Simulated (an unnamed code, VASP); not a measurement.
# MgO in VASP and in the unnamed code

```xyz
8
Lattice="4.1607 0.0000 0.0000 0.0000 -4.1607 0.0000 0.0000 0.0000 -4.1607" Properties=species:S:1:pos:R:3 pbc="T T T"
Mg   -0.3677   -4.5284   -4.6807
Mg    2.0804   -2.0804   -4.1607
Mg    2.0804   -4.1607   -2.0804
Mg    0.0000   -2.0804   -2.0804
O     2.0804    0.0000    0.0000
O     0.0000   -2.0804    0.0000
O     0.0000    0.0000   -2.0804
O     2.0804   -2.0804   -2.0804
```

Alike in both runs: task single point; functional LDA; k mesh 6 × 6 × 6; occupations gaussian, width 0.05 eV; no spin polarisation.

```csv
,VASP,unnamed code
version,VASP 6.6.1,unnamed code
potentials or method,"VASP PAW LDA potentials, release 64 (Mg, O), cutoff 520 eV","scalar-relativistic, plane waves, PAW"
valence electrons in the cell,32,64
```

|  | VASP | unnamed code | unnamed code less VASP |
| --- | --- | --- | --- |
| gap on the k mesh at the Fermi level (eV) | 4.79 | 4.79 | +0.003 |
| least direct gap on the mesh (eV) | 4.79 | 4.79 | +0.003 |
| pressure (GPa) | 14.6 | 15.5 | +0.89 |
| traceless stress, the component that is largest in VASP (GPa) | 9.48 | 8.84 | -0.642 |
| rms of the force components (eV/Å) | 2.426 | 2.312 | -0.1138 |

LDA's correlation is that of Perdew and Zunger in VASP and of Perdew and Wang (1992) in the unnamed code. Atom by atom the forces differ by 0.123 eV/Å (rms over components). VASP's potentials hold 32 valence electrons a cell and the unnamed code's 64, so a difference there can come from the potentials and not from the codes.

Run times:

- unnamed code: 18 s of wall time on 2 threads of an Arm Neoverse N1, started by `dft run input.yaml --threads 2 --pin off --max-ram 4096MiB --backend cpu --events-out ev --progress --plain --runs-dir out`.

Each run was timed once on a shared host, so it is rough. A run may also have computed things that aren't shown. The unnamed code was a development build. These times show the scale of the cost.
